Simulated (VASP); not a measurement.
A run of VASP 6.6.1 is set up as follows.

File INCAR:

```
SYSTEM = Ti2NO
PREC     = Accurate       ! precision mode
ENCUT    = 600            ! plane-wave cutoff, eV
EDIFF    = 1E-7           ! SCF threshold, eV
ISMEAR   = 0              ! smearing method
SIGMA    = 0.1            ! smearing width, eV
LREAL    = .False.        ! projectors in reciprocal space
LASPH    = .True.         ! aspherical terms in the spheres
NELM     = 120            ! most SCF steps
ALGO     = Normal         ! electronic algorithm
ISIF     = 3              ! what is computed and relaxed
LWAVE    = .False.        ! write WAVECAR
LCHARG   = .False.        ! write CHGCAR
GGA      = PE             ! functional
IBRION   = 2              ! ionic algorithm
NSW      = 100            ! ionic steps
EDIFFG   = -0.01          ! ionic threshold
GGA_COMPAT= .False.      
NELMIN   = 4
```

File KPOINTS:

```
regular mesh
0
Gamma
  16 16 12
  0 0 0
```

The input POSCAR:

```
Ti2NO
1.0
    3.0185151805      0.0000000000      0.0000000000
    0.0000000000      3.0185151805      0.0000000000
    0.0000000000      0.0000000000      4.2510464058
Ti N O
2 1 1
Direct
    0.0000000000      0.0000000000      0.0000000000
    0.5000000000      0.5000000000      0.5000000000
    0.0000000000      0.0000000000      0.5000000000
    0.5000000000      0.5000000000      0.0000000000
```

Potentials or basis: VASP PAW PBE potentials, release 64 (Ti_sv, N, O).

Launch:

```bash
$ cat potpaw_PBE.64/Ti_sv/POTCAR potpaw_PBE.64/N/POTCAR potpaw_PBE.64/O/POTCAR > POTCAR
$ mpirun -np 1 vasp_std > vasp.out
```

Question: Estimate the relaxed volume.

Answer: 9.70 Å³/atom.

Question: Predict the relaxed cell.

Answer: a = 3.016 Å, b = 3.016 Å, c = 4.265 Å, α = 90.00°, β = 90.00°, γ = 90.00°.

Question: Estimate the space group after relaxing (to 0.1 Å).

Answer: P4/mmm (No. 123).

Question: What does it give for the band gap on the k mesh?

Answer: Zero (an odd number of electrons rules out a gap without spin polarisation).

Step by step:
```csv
step,energy change (eV),largest force (eV/Å),pressure (GPa),volume (Å³)
1,0.0000,0.0000,0.37,38.73
2,-0.0005,0.0000,-0.44,38.86
3,-0.0006,0.0000,-0.21,38.82
4,-0.0007,0.0000,0.18,38.76
5,-0.0007,0.0000,0.00,38.79
```

Caveat: an odd number of electrons without spin polarisation forces a metal; a magnetic or distorted state may lie lower.

The PBE cell relaxation behind this (4 atoms in its input) took 6.2 min of wall time on one MPI rank of Intel Xeon 6975P-C (Granite Rapids). The host was shared with other jobs.
